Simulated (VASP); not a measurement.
# TaGaS2N (an interface model) in VASP: single point with PBE

Aim: the single point of TaGaS2N (an interface model) with PBE.

Everything below comes from runs of VASP 6.6.1. Logs are shortened: lines on timing, memory, paths and dates and some standing lists are left out, and cuts for length are marked.

## Step 1: The cell of the first run

The cell holds layers of an interface, 5 atoms: a = 3.259 Å, b = 3.259 Å, c = 21.320 Å, α = 90.00°, β = 90.00°, γ = 120.00°.

## Step 2: Single point, PBE

Contents of INCAR:

```
PREC = Accurate ; ENCUT = 520
EDIFF = 1E-6 ; ISMEAR = 0
SIGMA = 0.04 ; LREAL = False
LASPH = True ; NELM = 120
ALGO = Normal ; ISIF = 2
LWAVE = False ; LCHARG = False
LDIPOL = True ; IDIPOL = 3
DIPOL = 0.5 0.5 0.514 ; GGA = PE
NBANDS = 28 ; GGA_COMPAT = False
NELMDL = -8
```

Contents of KPOINTS:

```
Automatic mesh
0
Gamma
  12 12 1
```

Contents of POSCAR:

```
TaGaS2N
1.0
    3.2593666036      0.0000000000      0.0000000000
   -1.6296833018      2.8226942789      0.0000000000
    0.0000000000      0.0000000000     21.3200000000
S Ta Ga N
2 1 1 1
Direct
    0.6666666667      0.3333333333      0.3553284578
    0.6666666667      0.3333333333      0.5039094764
    0.3333333333      0.6666666667      0.4296891824
    0.3333333333      0.6666666667      0.6400694094
    0.0000000000      0.0000000000      0.6422980331
```

Potentials or basis: VASP PAW PBE potentials, release 64 (S, Ta_pv, Ga_d, N).

Started as:

```bash
> cat potpaw_PBE.64/S/POTCAR potpaw_PBE.64/Ta_pv/POTCAR potpaw_PBE.64/Ga_d/POTCAR potpaw_PBE.64/N/POTCAR > POTCAR
> mpirun -np 1 vasp_std > vasp.out
```

OUTCAR:

```text
PREC = Accurate
   ENCUT = 520
   EDIFF = 1E-6
   ISMEAR = 0
   LREAL = False
   LASPH = True
   NELM = 120
   ISIF = 2
   GGA = PE
   NELMDL = -8

 ion  position               nearest neighbor table
   1  0.667  0.333  0.355-   3 2.46   3 2.46   3 2.46
   2  0.667  0.333  0.504-   3 2.46   3 2.46   3 2.46
   3  0.333  0.667  0.430-   2 2.46   2 2.46   2 2.46   1 2.46   1 2.46   1 2.46
   4  0.333  0.667  0.640-   5 1.88   5 1.88   5 1.88
   5  0.000  0.000  0.642-   4 1.88   4 1.88   4 1.88

  LATTYP: Found a hexagonal cell.
 ALAT       =     3.2593666036
 C/A-ratio  =     6.5411482024

  Lattice vectors:

 A1 = (   3.2593666036,   0.0000000000,   0.0000000000)
 A2 = (  -1.6296833018,   2.8226942789,   0.0000000000)
 A3 = (   0.0000000000,   0.0000000000,  21.3200000000)

Analysis of symmetry for initial positions (statically):
=====================================================================
 Subroutine PRICEL returns:
 Original cell was already a primitive cell.

 Routine SETGRP: Setting up the symmetry group for a
 hexagonal supercell.

 Subroutine GETGRP returns: Found  6 space group operations
 (whereof  6 operations were pure point group operations)
 out of a pool of 24 trial point group operations.

The static configuration has the point symmetry C_3v.

Analysis of symmetry for dynamics (positions and initial velocities):
=====================================================================
 Subroutine PRICEL returns:
 Original cell was already a primitive cell.

 Routine SETGRP: Setting up the symmetry group for a
 hexagonal supercell.

 Subroutine GETGRP returns: Found  6 space group operations
 (whereof  6 operations were pure point group operations)
 out of a pool of 24 trial point group operations.

The dynamic configuration has the point symmetry C_3v.

 Subroutine INISYM returns: Found  6 space group operations
 (whereof  6 operations are pure point group operations),
 and found     1 'primitive' translations

----------------------------------------------------------------------------------------

                                     Primitive cell

  volume of cell :     196.1482

  direct lattice vectors                    reciprocal lattice vectors
     3.259366604  0.000000000  0.000000000     0.306808077  0.177135726  0.000000000
    -1.629683302  2.822694279  0.000000000     0.000000000  0.354271452  0.000000000
     0.000000000  0.000000000 21.320000000     0.000000000  0.000000000  0.046904315

  length of vectors
[... 91 lines left out ...]
   TEBEG  =    0.0;   TEEND  =   0.0 temperature during run
   PSTRESS=    0.0 pullay stress
   NELECT =      41.0000    total number of electrons
   NUPDOWN=      -1.0000    fix difference up-down
   EMIN   =  10.00;   EMAX   =-10.00  energy-range for DOS
   EFERMI =   0.00;   METHOD = LEGACY
   ISMEAR =     0;   SIGMA  =   0.04  broadening in eV -4-tet -1-fermi 0-gaus
   EFERMI_NEDOS =   21; number of points for ismear=-14 and -15
   IALGO  =     38    algorithm
   IMIX   =      4    mixing-type and parameters
     AMIX     =   0.40;   BMIX     =  1.00
     AMIX_MAG =   1.60;   BMIX_MAG =  1.00
  volume/ion in A,a.u.               =      39.23       264.73
  Fermi-wavevector in a.u.,A,eV,Ry     =   0.971571  1.836004 12.843231  0.943951
  Thomas-Fermi vector in A             =   2.101799
   LORBIT       =      0    0 simple, 1 ext, 2 COOP (PROOUT), +10 PAW based schemes
   GGA     = PE    functional components
   LHFCALC =     F    Hartree Fock is set to
   AEXX    =    0.0000 exact exchange contribution
   IVDW    =     0    specifies the selected vdW correction
   LEPSILON=     F    determine dielectric tensor
   LRPA    =     F    only Hartree local field effects (RPA)
 non-spin polarized calculation
 Gauss-broadening in eV      SIGMA  =   0.04
  energy-cutoff  :      520.00
  volume of cell :      196.15
 maximum number of plane-waves:      5358
   NGX = 13   NGY = 13   NGZ = 79

 dipolmoment           0.000000      0.000000      0.000568 electrons x Angstroem

 number of electron      41.0000005 magnetization

 dipolmoment           0.000000      0.000000     -0.030328 electrons x Angstroem

 Free energy of the ion-electron system (eV)
  ---------------------------------------------------
  ext. energy  EPLUGINS =         0.00000000
  ---------------------------------------------------
  free energy    TOTEN  =       -34.57083390 eV

  energy without entropy =      -34.56900683  energy(sigma->0) =      -34.56992036

 E-fermi :  -1.3135     XC(G=0):  -5.0438

 val. band max:       -1.3384001329   @ k =   0.4167   0.0833   0.0000
 cond. band min:      -1.1705448142   @ k =   0.3333   0.1667   0.0000
 fundamental gap:      0.1678553187
 Fermi energy:        -1.3134561712

 k-point     1 :       0.0000    0.0000    0.0000
  band No.  band energies     occupation
      1     -35.6832      2.00000
      2     -35.5162      2.00000
      3     -35.5162      2.00000
      4     -16.5644      2.00000
      5     -15.5037      2.00000
      6     -14.8652      2.00000
[... 578 lines left out ...]
     27       5.4206      0.00000
     28       6.1757      0.00000

------------------------ aborting loop because EDIFF is reached ----------------------------------------

 vacuum level on the upper side and lower side of the slab       (xc-potential included)        -0.300         0.152

  FORCE on cell =-STRESS in cart. coord.  units (eV):
  Direction    XX          YY          ZZ          XY          YZ          ZX
  --------------------------------------------------------------------------------------
  -------------------------------------------------------------------------------------
  Total        1.1126037      1.1126037      0.9442020      0.0000000      0.0000000      0.0000000
  in kB        9.0879685      9.0879685      7.7124301      0.0000000      0.0000000      0.0000000
  external PRESSURE =       8.6294557 kB  Pullay stress =       0.0000000 kB

 VOLUME and BASIS-vectors are now :
 -----------------------------------------------------------------------------
  energy-cutoff  :      520.00
  volume of cell :      196.15
      direct lattice vectors                 reciprocal lattice vectors
     3.259366604  0.000000000  0.000000000     0.306808077  0.177135726  0.000000000
    -1.629683302  2.822694279  0.000000000     0.000000000  0.354271452  0.000000000
     0.000000000  0.000000000 21.320000000     0.000000000  0.000000000  0.046904315

 POSITION                                       TOTAL-FORCE (eV/Angst)
 -----------------------------------------------------------------------------------
      1.62968      0.94090      7.57560        -0.000000      0.000000     -0.117307
      1.62968      0.94090     10.74335        -0.000000      0.000000      0.001478
     -0.00000      1.88180      9.16097        -0.000000      0.000000     -0.060383
     -0.00000      1.88180     13.64628         0.000000     -0.000000      0.117468
      0.00000      0.00000     13.69379         0.000000      0.000000      0.058745
 -----------------------------------------------------------------------------------
    total drift:                               -0.000004      0.000003      0.000898

  FREE ENERGIE OF THE ION-ELECTRON SYSTEM (eV)
  ---------------------------------------------------
  free  energy   TOTEN  =       -34.5708338952 eV

  energy  without entropy=      -34.5690068313  energy(sigma->0) =      -34.56992036

 vacuum level on the upper side and lower side of the slab         4.003         4.598
```

stdout:

```text
POSCAR found type information on POSCAR S TaGaN
 POSCAR found :  4 types and       5 ions
 scaLAPACK will be used
 LDA part: xc-table for (Slater+PW92), standard interpolation
 POSCAR, INCAR and KPOINTS ok, starting setup
 FFT: planning ... GRIDC
 FFT: planning ... GRID_SOFT
 FFT: planning ... GRID
 WAVECAR not read
 entering main loop
```

Run time: 3.7 min. Hardware: 1 thread of Intel Xeon 8481C, shared host; peak memory 0.37 GiB.

What came out:

```
Free energy            : -34.5708 eV
Largest force          : 0.117 eV/Å
Band gap on the k mesh : zero (an odd number of electrons rules out a gap without spin polarisation)
```

Forces in eV/Å, atoms in the order of the input:
```
S    0.000  0.000 -0.117
S    0.000  0.000  0.001
Ta   0.000  0.000 -0.060
Ga   0.000  0.000  0.117
N    0.000  0.000  0.059
```

Caveat: spin-orbit coupling is left out, which moves the levels of the heavy elements; an odd number of electrons without spin polarisation forces a metal; a magnetic or distorted state may lie lower.

The gap in the log of VASP goes by the Fermi energy; the results here count the filled bands.